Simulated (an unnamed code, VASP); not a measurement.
**One calculation of BiTe, two programs**

```
Bi Te
1.0
     0.00000    3.23500    3.23500
     3.23500    0.00000    3.23500
     3.23500    3.23500    0.00000
Bi Te
1 1
Cartesian
  0.0000 0.0000 0.0000
  3.2350 3.0850 3.2350
```

Change from the starting cell: all Te atoms moved -0.150 Å, as atom 2 along Cartesian [0 1 0].

Alike in both runs: task single point; functional PBEsol; k mesh 14 × 14 × 14; occupations gaussian, width 0.15 eV; no spin polarisation.

|  | VASP | unnamed code |
| --- | --- | --- |
| version | VASP 6.6.1 | unnamed code |
| potentials or method | VASP PAW PBE potentials, release 64 (Bi_d, Te) | scalar-relativistic, plane waves, PAW |
| plane-wave cutoff (eV) | 520 | 420 |
| valence electrons in the cell | 21 | 31 |

|  | VASP | unnamed code | unnamed code less VASP |
| --- | --- | --- | --- |
| gap on the k mesh at the Fermi level (eV) | none | none | - |
| pressure (GPa) | -1.3 | -1.3 | +0.02 |
| traceless stress, the component that is largest in VASP (GPa) | 0.36 | 0.36 | -0.005 |
| rms of the force components (eV/Å) | 0.210 | 0.208 | -0.0019 |

VASP's potentials were made for PBE, not for PBEsol. Atom by atom the forces differ by 0.002 eV/Å (rms over components). A gap of «none» marks a metal or a gap that the smearing closes. With one functional, cell and mesh, what is left measures potentials, basis and numerics. VASP's potentials hold 21 valence electrons a cell and the unnamed code's 31, so a difference there can come from the potentials and not from the codes.

Spin-orbit coupling is off throughout.

How long it took:

- unnamed code: 27 s of wall time on 1 thread of an Intel Xeon Platinum 8259CL (Skylake/Cascade Lake), started by `dft run input.yaml --threads 1 --pin off --max-ram 2560MiB --backend cpu --events-out ev --progress --plain --runs-dir out`.

Each run was timed once on a shared host, so it is rough. A run may also have computed things that aren't shown. The unnamed code was a development build.
